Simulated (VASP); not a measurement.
Set up this calculation in VASP 6.6.1, as the native input.

| Property | Result |
| --- | --- |
| Task | single point |
| Functional | LDA |
| Potentials or basis | VASP PAW LDA potentials, release 64 (Pt) |
| Cutoff | 500 eV |
| k mesh | 12 × 12 × 4 |
| Occupations | gaussian, width 0.15 eV |
| Spin | no spin polarisation |
| Dipole correction | no |
| Further INCAR settings | ALGO = Normal; EDIFF = 1e-06; NBANDS = 28 |

The structure of Pt lies in POSCAR:

```
Pt
1.0
    2.7566127669      0.1986193631     -0.1196003514
   -1.2062969693      2.0529118215     -0.0307220279
   -0.4132337699     -0.3611501798     10.7868783957
Pt
4
Direct
    0.6354342666      0.2680341241      0.3800404941
    0.6981773370      0.3834664160      0.8711156738
    0.3671538766      0.6993183782      0.1076621119
    0.2992345197      0.6491810818      0.6411817202
```

These files were run (other wordings do the same):

INCAR

```
SYSTEM = Pt
PREC = Accurate
ENCUT = 500
EDIFF = 1E-6
ISMEAR = 0
SIGMA = 0.15
LREAL = .FALSE.
LASPH = .TRUE.
NELM = 120
ALGO = Normal
ISIF = 2
LWAVE = .FALSE.
LCHARG = .FALSE.
NBANDS = 28
GGA_COMPAT = .FALSE.
```

KPOINTS

```
Automatic mesh
0
G
  12 12 4
  0 0 0
```

Potentials or basis: VASP PAW LDA potentials, release 64 (Pt).

The run is started by

```sh
$ cat potpaw_LDA.64/Pt/POTCAR > POTCAR
$ mpirun -np 1 vasp_std > vasp.out
```

Results of the run:

```json
{
  "Pressure": "12.6 GPa",
  "Largest force": "0.532 eV/Å",
  "Band gap on the k mesh": "zero (bands 20 and 21 overlap by 2.16 eV)"
}
```

Caveat: the stress differs along the axes, from -19 to 50 GPa; spin-orbit coupling is left out, which moves the levels of the heavy elements.

Run time: 11 min on 1 thread of Oxide Virtual Turin-like Processor, with other jobs on the host, peak memory 0.39 GiB.
